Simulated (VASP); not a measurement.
RaSe:

```
Ra Se
1.0
     0.00000    3.76441    3.76441
     3.76441    0.00000    3.76441
     3.76441    3.76441    0.00000
Ra Se
1 1
Direct
  0.00000 0.00000 0.00000
  0.25000 0.25000 0.25000
```

Base run:

| Property | Result |
| --- | --- |
| Program | VASP 6.6.1 |
| Functional | PBEsol |
| Potentials or basis | VASP PAW PBE potentials, release 64 (Ra_sv, Se) |
| Cutoff | 500 eV |
| k mesh | 6 × 6 × 6 |
| Occupations | gaussian, width 0.05 eV |
| Spin | no spin polarisation |

Its results: band gap on the k mesh 1.87 eV (least direct gap 2.50 eV); pressure -1.0 GPa.

Problem. The run is repeated on the same cell with these changes: functional from PBEsol to LDA; potentials or basis from VASP PAW PBE potentials, release 64 (Ra_sv, Se) to VASP PAW LDA potentials, release 64 (Ra_sv, Se). What comes out?

Solution. Band gap on the k mesh 1.71 eV (least direct gap 2.34 eV); pressure -1.7 GPa.

Caveats: spin-orbit coupling is left out, which moves the levels of the heavy elements; the PAW data sets were made with another functional, which shifts forces and pressure a little (at least some runs).

A k mesh can miss the band edges.

Wall times with 2 atoms in the input: LDA single point, 27 s; PBEsol single point, 37 s. They ran on one MPI rank of Intel Xeon Platinum 8259CL (Skylake/Cascade Lake). Launch command: `mpirun -np 1 vasp_std > vasp.out`. This isn't a like-for-like benchmark. The hosts were shared with other jobs.
